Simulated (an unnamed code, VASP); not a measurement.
# Two plane-wave programs on Rb

```
Rb
1.0
    -2.92476    2.92476    2.53949
     2.92476   -2.92476    2.53949
     2.92476    2.92476   -2.53949
Rb
1
Direct
  0.00000 0.00000 0.00000
```

Alike in both runs: task single point; functional LDA; k mesh 10 × 10 × 10; occupations gaussian, width 0.1 eV; no spin polarisation.

```csv
,VASP,unnamed code
version,VASP 6.6.1,unnamed code
potentials or method,"VASP PAW LDA potentials, release 64 (Rb_sv)","scalar-relativistic, plane waves, PAW"
plane-wave cutoff (eV),520,420
valence electrons in the cell,9,9
```

```csv
,VASP,unnamed code,unnamed code less VASP
gap on the k mesh at the Fermi level (eV),none,none,-
pressure (GPa),-0.3,-0.3,0.00
"traceless stress, the component that is largest in VASP (GPa)",0.08,0.08,-0.001
```

LDA's correlation is that of Perdew and Zunger in VASP and of Perdew and Wang (1992) in the unnamed code. A gap of «none» marks a metal or a gap that the smearing closes.
